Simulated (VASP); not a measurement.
Crystal: Nb3Cr.

```
CELL_PARAMETERS angstrom
0.00000 3.21889 3.21889
3.21889 0.00000 3.21889
3.21889 3.21889 0.00000
ATOMIC_POSITIONS crystal
Nb 0.75000 0.75000 0.75000
Nb 0.25000 0.25000 0.25000
Nb 0.50000 0.50000 0.50000
Cr 0.00000 0.00000 0.00000
```

```yaml
Program: VASP 6.6.1
Task: relaxation of cell and atoms
Functional: PBE
Potentials_or_basis: VASP PAW PBE potentials, release 64 (Nb_sv, Cr_pv)
Cutoff: 600 eV
k_mesh: 12 × 12 × 12
Occupations: gaussian, width 0.1 eV
Spin: no spin polarisation
```

At the start: pressure -2.4 GPa; volume 16.68 Å³/atom.

Problem. Where does the relaxation end?

Solution. Over 4 steps the energy falls by 2.7 meV/atom and the volume is 16.45 Å³/atom (-1.4 %); space group Fm-3m (No. 225, to 0.1 Å) before and after.

Step by step:
```
step  energy change (eV)  largest force (eV/Å)  pressure (GPa)  volume (Å³)
   1              0.0000                0.0000           -2.36        66.70
   2              0.0068                0.0000            4.09        64.36
   3             -0.0107                0.0000            0.39        65.64
   4             -0.0109                0.0000           -0.04        65.79
```

Final structure:
```
CELL_PARAMETERS angstrom
0.00000 3.20405 3.20405
3.20405 0.00000 3.20405
3.20405 3.20405 0.00000
ATOMIC_POSITIONS crystal
Nb 0.75000 0.75000 0.75000
Nb 0.25000 0.25000 0.25000
Nb 0.50000 0.50000 0.50000
Cr 0.00000 0.00000 0.00000
```

Caveat: the run has no spin polarisation.

Cost: the PBE cell relaxation behind this (4 atoms in its input) took 27 min (wall time) on one MPI rank of Intel Xeon 8259CL. The command was `mpirun -np 1 vasp_std > vasp.out`. The host was shared, so the time is rough.
